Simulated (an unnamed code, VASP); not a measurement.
**Two plane-wave programs on NbC4**

```
Nb C
1.0
     0.00000    4.00863    4.00863
     4.00863    0.00000    4.00863
     4.00863    4.00863    0.00000
Nb C
2 8
Direct
  0.00000 0.00000 0.00000
  0.25000 0.25000 0.25000
  0.62500 0.62500 0.62500
  0.62500 0.62500 0.12500
  0.62500 0.12500 0.62500
  0.12500 0.62500 0.62500
  0.12500 0.12500 0.12500
  0.12500 0.12500 0.62500
  0.12500 0.62500 0.12500
  0.62500 0.12500 0.12500
```

Alike in both runs: task relaxation of cell and atoms; functional PBE; k mesh 4 × 4 × 4; occupations gaussian, width 0.1 eV; no spin polarisation.

```csv
,VASP,unnamed code
version,VASP 6.6.1,unnamed code
potentials or method,"VASP PAW PBE potentials, release 64 (Nb_sv, C)","scalar-relativistic, plane waves, PAW"
plane-wave cutoff (eV),600,420
valence electrons in the cell,58,58
```

|  | VASP | unnamed code | unnamed code less VASP |
| --- | --- | --- | --- |
| gap on the k mesh at the Fermi level, each at its own relaxed structure (eV) | none | none | - |
| relaxed volume (Å³/atom) | 17.86 | 17.92 | +0.060 |
| relaxed length of the cell vector where the two differ most in proportion (Å) | 6.321 | 6.328 | +0.0071 |

A gap of «none» marks a metal or a gap that the smearing closes.

Noted on VASP's run: the volume moved by over 15 %.

Run times:

|  | VASP | unnamed code |
| --- | --- | --- |
| wall time | not given | 43 s |
| run on | 1 core | 1 thread |
| processor | Intel Xeon 6975P-C (Granite Rapids) | Arm Neoverse N1 |
| launch command | `mpirun -np 1 vasp_std > vasp.out` | `dft run input.yaml --threads 1 --pin off --max-ram 2560MiB --backend cpu --events-out ev --progress --plain --runs-dir out` |

Each time is that of a single run on a host shared with other jobs, which can slow it. The unnamed code's time covers its whole relaxation, of 8 steps. The unnamed code was a development build.
